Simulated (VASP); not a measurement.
C, 8 atoms in the cell. It takes space group P6_3/mmc (No. 194, hexagonal). The conventional cell has a = 2.505 Å, b = 2.505 Å, c = 8.265 Å, α = 90.00°, β = 90.00°, γ = 120.00°. Within 2.0 Å of C (site symmetry 3m) lie 4 C at 1.54 Å. C (site symmetry 3m) has 4 C at 1.54 to 1.56 Å within 2.0 Å. 

```yaml
Program: VASP 6.6.1
Task: single point
Functional: PBEsol
Potentials_or_basis: VASP PAW PBE potentials, release 64 (C)
Cutoff: 520 eV
k_mesh: 12 × 12 × 4
Occupations: fermi-dirac, width 0.02 eV
Spin: no spin polarisation
Dipole_correction: no
Further_INCAR_settings: ALGO = Normal; EDIFF = 1e-07; NBANDS = 26
```

Potentials or basis: VASP PAW PBE potentials, release 64 (C).

The run is started by

```sh
$ cat potpaw_PBE.64/C/POTCAR > POTCAR
$ mpirun -np 1 vasp_std > vasp.out
```

Hardware: 1 thread of Intel(R) Xeon(R) Platinum 8259CL CPU @ 2.50GHz (Skylake/Cascade Lake), with other jobs on the host.

Q: Estimate the wall time of this run.

A: It took 49 s on 1 thread of Intel(R) Xeon(R) Platinum 8259CL CPU @ 2.50GHz (Skylake/Cascade Lake) (shared host), peak memory 0.18 GiB. Counts: scf iterations 13, k points 57.
